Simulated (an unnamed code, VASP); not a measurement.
## Two plane-wave programs on Sr

File INCAR:

```
SYSTEM = Sr
PREC     = Accurate       ! precision mode
ENCUT    = 600            ! plane-wave cutoff, eV
EDIFF    = 1E-6           ! SCF threshold, eV
ISMEAR   = 0              ! smearing method
SIGMA    = 0.1            ! smearing width, eV
LREAL    = .False.        ! projectors in reciprocal space
LASPH    = .True.         ! aspherical terms in the spheres
NELM     = 100            ! most SCF steps
ALGO     = Fast           ! electronic algorithm
ISIF     = 3              ! what is computed and relaxed
LWAVE    = .False.        ! write WAVECAR
LCHARG   = .False.        ! write CHGCAR
GGA      = PS             ! functional
IBRION   = 2              ! ionic algorithm
NSW      = 80             ! ionic steps
EDIFFG   = -0.01          ! ionic threshold
```

KPOINTS

```
regular mesh
0
Gamma
  10 10 10
  0 0 0
```

The input POSCAR:

```
Sr
1.0
    0.0000000000      4.1367333418      4.1367333418
    4.1367333418      0.0000000000      4.1367333418
    4.1367333418      4.1367333418      0.0000000000
Sr
2
Direct
    0.0000000000      0.0000000000      0.0000000000
    0.2500000000      0.2500000000      0.2500000000
```

Input for the unnamed code:

```yaml
crystal:
  lattice:
    - [0.0, 4.1367333418, 4.1367333418]
    - [4.1367333418, 0.0, 4.1367333418]
    - [4.1367333418, 4.1367333418, 0.0]
  atoms:
    - { symbol: Sr, position: [0.0, 0.0, 0.0] }
    - { symbol: Sr, position: [0.25, 0.25, 0.25] }
basis:
  ecutwfc: 420
kpoints:
  mp_grid: { grid: [10, 10, 10] }
hamiltonian:
  xc: pbesol
scf:
  occupations: { method: gaussian, width: 0.1 }
output:
  forces: true
  stress: true
  eigenvalues: true
relax:
  adjacent_minimum: "off"
  f_tol: 0.01
  max_steps: 60
  cell: { stress_tol: 0.1 }
```

Alike in both runs: task relaxation of cell and atoms; functional PBEsol; k mesh 10 × 10 × 10; occupations gaussian, width 0.1 eV; no spin polarisation.

```csv
,VASP,unnamed code
version,VASP 6.6.1,unnamed code
potentials or method,"VASP PAW PBE potentials, release 64 (Sr_sv), cutoff 600 eV","scalar-relativistic, plane waves, PAW"
valence electrons in the cell,20,20
```

The unnamed code gave:

- gap on the k mesh at the Fermi level, each at its own relaxed structure (eV): none
- relaxed volume (Å³/atom): 103.61
- relaxed length of the cell vector where the two differ most in proportion (Å): 6.642

Q: Which values does VASP return?

A: gap on the k mesh at the Fermi level, each at its own relaxed structure (eV): none; relaxed volume (Å³/atom): 103.26; relaxed length of the cell vector where the two differ most in proportion (Å): 6.635.

VASP's potentials were made for PBE, not for PBEsol. A gap of «none» marks a metal or a gap that the smearing closes.

Noted on VASP's run: the volume moved by over 15 %.

Cost of the runs:

- unnamed code: 67 s of wall time on 1 thread of an Arm Neoverse N1, started by `dft run input.yaml --threads 1 --pin off --max-ram 2560MiB --backend cpu --events-out ev --progress --plain --runs-dir out`.

Each run was timed once on a host shared with other jobs, which can slow it. The unnamed code's time covers its whole relaxation, of 6 steps. The unnamed code was a development build.
